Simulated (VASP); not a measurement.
**Cd2Se3: single point with PBE**

Cd2Se3:

```
Cd Se
1.0
     6.55433    0.00000    0.00000
     0.00000    6.55433    0.00000
     0.00000    0.00000    6.55433
Cd Se
4 6
Direct
  0.25000 0.25000 0.25000
  0.25000 0.75000 0.75000
  0.75000 0.75000 0.25000
  0.75000 0.25000 0.75000
  0.00000 0.50000 0.50000
  0.00000 0.50000 0.00000
  0.50000 0.00000 0.50000
  0.00000 0.00000 0.50000
  0.50000 0.00000 0.00000
  0.50000 0.50000 0.00000
```

The cell was generated, and may not be a known phase.

| Property | Result |
| --- | --- |
| Program | VASP 6.6.1 |
| Task | single point |
| Functional | PBE |
| Potentials or basis | VASP PAW PBE potentials, release 64 (Cd, Se) |
| Cutoff | 500 eV |
| k mesh | 3 × 3 × 3 |
| Occupations | gaussian, width 0.2 eV |
| Spin | no spin polarisation |
| Dipole correction | no |
| Further INCAR settings | ALGO = Normal; EDIFF = 1e-06; NBANDS = 53 |

```yaml
Pressure: 0.0 GPa
Band_gap_on_the_k_mesh: zero (bands 42 and 43 overlap by 1.23 eV)
```

Levels at points of the mesh, in eV from the Fermi level:
| k point | band 39 | band 40 | band 41 | band 42 | band 43 | band 44 |
| --- | --- | --- | --- | --- | --- | --- |
| (0.00, 0.00, 0.00) | 0.13 | 0.62 | 0.62 | 0.62 | 1.23 | 1.23 |

It took 110 s on 1 thread of Intel Xeon 8481C, on a shared host, peak memory 0.32 GiB.
